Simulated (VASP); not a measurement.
Write the native input for VASP 6.6.1 that does the following.

* Task: single point
* Functional: PBE
* Potentials or basis: VASP PAW PBE potentials, release 64 (Al, V_sv, N)
* Cutoff: 520 eV
* k mesh: 12 × 12 × 2
* Occupations: gaussian, width 0.2 eV
* Spin: no spin polarisation
* Dipole correction: no
* Further INCAR settings: ALGO = Normal; EDIFF = 1e-06; NBANDS = 26

The structure of Al4VN2 lies in POSCAR:

```
Al4VN2
1.0
    2.9999686467      0.0000000000      0.0000000000
   -1.4999843234      2.5980490586      0.0000000000
    0.0000000000      0.0000000000     12.0776536386
Al V N
4 1 2
Direct
    0.6666666667      0.3333333333      0.3842218887
    0.3333333333      0.6666666667      0.1669054312
    0.3333333333      0.6666666667      0.6157781113
    0.6666666667      0.3333333333      0.8330945688
    1.0000000000      0.0000000000      0.0000000000
    0.3333333333      0.6666666667      0.3231275700
    0.6666666667      0.3333333333      0.6768724300
```

These files were run (other wordings do the same):

INCAR

```
SYSTEM = Al4VN2
  ALGO = Normal
  EDIFF = 1E-6
  ENCUT = 520
  GGA = PE
  ISIF = 2
  ISMEAR = 0
  LASPH = .TRUE.
  LCHARG = .FALSE.
  LREAL = .FALSE.
  LWAVE = .FALSE.
  NBANDS = 26
  NELM = 60
  PREC = Accurate
  SIGMA = 0.2
```

KPOINTS

```
k-points
0
G
  12 12 2
  0 0 0
```

Potentials or basis: VASP PAW PBE potentials, release 64 (Al, V_sv, N).

Run with:

```console
$ cat potpaw_PBE.64/Al/POTCAR potpaw_PBE.64/V_sv/POTCAR potpaw_PBE.64/N/POTCAR > POTCAR
$ mpirun -np 1 vasp_std > vasp.out
```

It gave:

```yaml
Pressure: -0.1 GPa
Largest_force: 0.040 eV/Å
Band_gap_on_the_k_mesh: zero (an odd number of electrons rules out a gap without spin polarisation)
```

Caveat: the run has no spin polarisation.

It took 2.8 min on 1 thread of Intel Xeon 8259CL (shared host), peak memory 0.27 GiB.
